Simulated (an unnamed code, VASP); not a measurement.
# SbPt: VASP beside the unnamed code

```xyz
4
Lattice="4.2048 0.0000 0.0000 -2.1024 3.6414 0.0000 0.0000 0.0000 5.5696" Properties=species:S:1:pos:R:3 pbc="T T T"
Sb    0.0000    2.4276    1.3924
Sb    2.1024    1.2138    4.1772
Pt    0.0000    0.0000    0.0000
Pt    0.0000    0.0000    2.7848
```

Alike in both runs: functional r2SCAN; k mesh 9 × 9 × 6; occupations fermi-dirac, width 0.1 eV; no spin polarisation.

The unnamed code relaxed the structure, and its values are those at the end. VASP's run is a single point on that final structure, the one shown.

|  | VASP | unnamed code |
| --- | --- | --- |
| version | VASP 6.6.1 | unnamed code |
| potentials or method | VASP PAW PBE potentials, release 64 (Sb, Pt), cutoff 520 eV | PAW plane waves |
| valence electrons in the cell | 30 | 66 |

```tsv
	VASP	unnamed code	unnamed code less VASP
pressure (GPa)	-2.7	-2.6	+0.12
```

VASP's potentials were made for PBE, not for r2SCAN. With one functional, cell and mesh, what is left measures potentials, basis and numerics. VASP's potentials hold 30 valence electrons a cell and the unnamed code's 66, so a difference there can come from the potentials and not from the codes. The unnamed code's warnings: stress scf threshold loose.

Spin-orbit coupling is off throughout.

Time and hardware:

- unnamed code: 7.6 s of wall time on 2 threads of an AMD EPYC 9R45 (Zen 5), started by `dft run input.yaml --threads 2 --pin off --max-ram 5632MiB --backend cpu --events-out ev --progress --plain --runs-dir out`.

Each time is that of a single run on a shared host, so it is rough. The unnamed code's time covers its whole relaxation. The unnamed code was a development build.
